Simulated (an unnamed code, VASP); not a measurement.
**Two plane-wave programs on C**

Contents of INCAR:

```
SYSTEM = C
ALGO = Normal ; EDIFF = 1E-7
ENCUT = 520 ; GGA = PE
ISIF = 2 ; ISMEAR = 0
LASPH = .True. ; LCHARG = .True.
LELF = .True. ; LREAL = .False.
LVHAR = .True. ; LWAVE = .False.
NBANDS = 16 ; NELM = 60
PREC = Accurate ; SIGMA = 0.1
```

The input KPOINTS:

```
k-points
0
Gamma
  18 18 2
  0 0 0
```

File POSCAR:

```
C
1.0
    2.4562275060      0.0000000000      0.0000000000
   -1.2281137530      2.1271554177      0.0000000000
    0.0000000000      0.0000000000     24.1339601687
C
4
Direct
    0.0352583546      0.0705167092      0.5704687700
    0.0000000000      0.0000000000      0.4295312300
    0.3333333300      0.6666666700      0.4295245600
    0.6666666700      0.3333333300      0.5704754400
```

Input for the unnamed code:

```yaml
crystal:
  lattice:
    - [2.456227506, 0.0, 0.0]
    - [-1.228113753, 2.1271554177, 0.0]
    - [0.0, 0.0, 24.1339601687]
  atoms:
    - { symbol: C, position: [0.0352583546, 0.0705167092, 0.57046877] }
    - { symbol: C, position: [0.0, 0.0, 0.42953123] }
    - { symbol: C, position: [0.33333333, 0.66666667, 0.42952456] }
    - { symbol: C, position: [0.66666667, 0.33333333, 0.57047544] }
basis:
  ecutwfc: 420
kpoints:
  mp_grid: { grid: [18, 18, 2] }
hamiltonian:
  xc: pbe
scf:
  occupations: { method: gaussian, width: 0.1 }
output:
  forces: true
  stress: true
  eigenvalues: true
```

Change from the starting cell: one atom moved.

Alike in both runs: task single point; functional PBE; k mesh 18 × 18 × 2; occupations gaussian, width 0.1 eV; no spin polarisation.

```csv
,VASP,unnamed code
version,VASP 6.6.1,unnamed code
potentials or method,"VASP PAW PBE potentials, release 64 (C)","scalar-relativistic, plane waves, PAW"
plane-wave cutoff (eV),520,420
valence electrons in the cell,16,16
```

VASP gave:

- gap on the k mesh at the Fermi level (eV): 0.01
- least direct gap on the mesh (eV): 0.01
- rms of the force components (eV/Å): 2.749

Q: Which values does the unnamed code return?

A: gap on the k mesh at the Fermi level (eV): 0.01; least direct gap on the mesh (eV): 0.01; rms of the force components (eV/Å): 2.750.

Atom by atom the forces differ by 0.001 eV/Å (rms over components). The functional is the same, so the differences come from potentials, cutoffs and numerics.

How long it took:

- unnamed code: 40 s of wall time on 1 thread (processor not recorded), started by `dft run input.yaml --threads 1 --pin off --max-ram 1331MiB --backend cpu --events-out ev --progress --plain --runs-dir out`.

Each run was timed once on a host shared with other jobs, which can slow it. A time includes anything else that the run computed. The unnamed code was a development build.
